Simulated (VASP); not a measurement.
A run of VASP 6.6.1 is set up as follows.

The input INCAR:

```
PREC = Accurate
ENCUT = 520
EDIFF = 1E-6
ISMEAR = 0
SIGMA = 0.01
LREAL = Auto
LASPH = T
NELM = 60
ALGO = Normal
ISIF = 2
LWAVE = F
LCHARG = T
GGA = PE
LELF = T
LVHAR = T
NBANDS = 186
```

KPOINTS

```
Automatic mesh
0
Gamma
  2 2 2
  0.5 0.5 0.5
```

POSCAR

```
ZnO
1.0
   -4.9190862085      2.8400357467      5.2932332271
   -0.0000000001     -5.6800714933      5.2932332271
    4.9190862085      2.8400357466      5.2932332271
Zn O
18 18
Direct
    0.3890903592      0.7224236925      0.3890903592
    0.7224236925      0.3890903592      0.3890903592
    0.0557570258      0.7224236925      0.7224236925
    0.0557570258      0.0557570258      0.3890903592
    0.3890903592      0.3890903592      0.7224236925
    0.7224236925      0.7224236925      0.0557570258
    0.7224236925      0.0557570258      0.7224236925
    0.0557570258      0.3890903592      0.0557570258
    0.3890903592      0.0557570258      0.0557570258
    0.4446459147      0.4446459147      0.1113125814
    0.7779792480      0.1113125814      0.1113125814
    0.1113125814      0.4446459147      0.4446459147
    0.1113125814      0.7779792480      0.1113125814
    0.4446459147      0.1113125814      0.4446459147
    0.7779792480      0.4446459147      0.7779792480
    0.7779792480      0.7779792480      0.4446459147
    0.1113125814      0.1113125814      0.7779792480
    0.4446459147      0.7779792480      0.7779792480
    0.5154574186      0.8487907520      0.5154574186
    0.8487907520      0.5154574186      0.5154574186
    0.1821240853      0.8487907520      0.8487907520
    0.1821240853      0.1821240853      0.5154574186
    0.5154574186      0.5154574186      0.8487907520
    0.8487907520      0.8487907520      0.1821240853
    0.8487907520      0.1821240853      0.8487907520
    0.1821240853      0.5154574186      0.1821240853
    0.5154574186      0.1821240853      0.1821240853
    0.5710129742      0.5710129742      0.2376796408
    0.9043463075      0.2376796408      0.2376796408
    0.2376796408      0.5710129742      0.5710129742
    0.2376796408      0.9043463075      0.2376796408
    0.5710129742      0.2376796408      0.5710129742
    0.9043463075      0.5710129742      0.9043463075
    0.9043463075      0.9043463075      0.5710129742
    0.2376796408      0.2376796408      0.9043463075
    0.5710129742      0.9043463075      0.9043463075
```

Potentials or basis: VASP PAW PBE potentials, release 64 (Zn, O).

The run is started by

```console
$ cat potpaw_PBE.64/Zn/POTCAR potpaw_PBE.64/O/POTCAR > POTCAR
$ mpirun -np 1 vasp_std > vasp.out
```

Q: Predict the largest force.

A: 0.005 eV/Å.

Q: What does it give for the band gap on the k mesh?

A: 1.97 eV.

Q: Estimate the pressure.

A: 0.9 GPa.

Forces in eV/Å, atoms in the order of the input:
```
Zn   0.000  0.000  0.002
Zn   0.000  0.000  0.002
Zn   0.000  0.000  0.002
Zn   0.000  0.000  0.002
Zn   0.000  0.000  0.002
Zn   0.000  0.000  0.002
Zn   0.000  0.000  0.002
Zn   0.000  0.000  0.002
Zn   0.000  0.000  0.002
Zn   0.000  0.000  0.000
Zn   0.000  0.000  0.000
Zn   0.000  0.000  0.000
Zn   0.000  0.000  0.000
Zn   0.000  0.000  0.000
Zn   0.000  0.000  0.000
Zn   0.000  0.000  0.000
Zn   0.000  0.000  0.000
Zn   0.000  0.000  0.000
O    0.000  0.000  0.003
O    0.000  0.000  0.003
O    0.000  0.000  0.003
O    0.000  0.000  0.003
O    0.000  0.000  0.003
O    0.000  0.000  0.003
O    0.000  0.000  0.003
O    0.000  0.000  0.003
O    0.000  0.000  0.003
O    0.000  0.000 -0.005
O    0.000  0.000 -0.005
O    0.000  0.000 -0.005
O    0.000  0.000 -0.005
O    0.000  0.000 -0.005
O    0.000  0.000 -0.005
O    0.000  0.000 -0.005
O    0.000  0.000 -0.005
O    0.000  0.000 -0.005
```

Caveat: a shifted mesh leaves out Γ, where band edges can lie. A k mesh can miss the band edges.

Run time: the PBE single point behind this (36 atoms in its input) took 8.7 min of wall time on one MPI rank of AMD EPYC 7R13 (Zen 3). The host was shared with other jobs, which can slow a run.
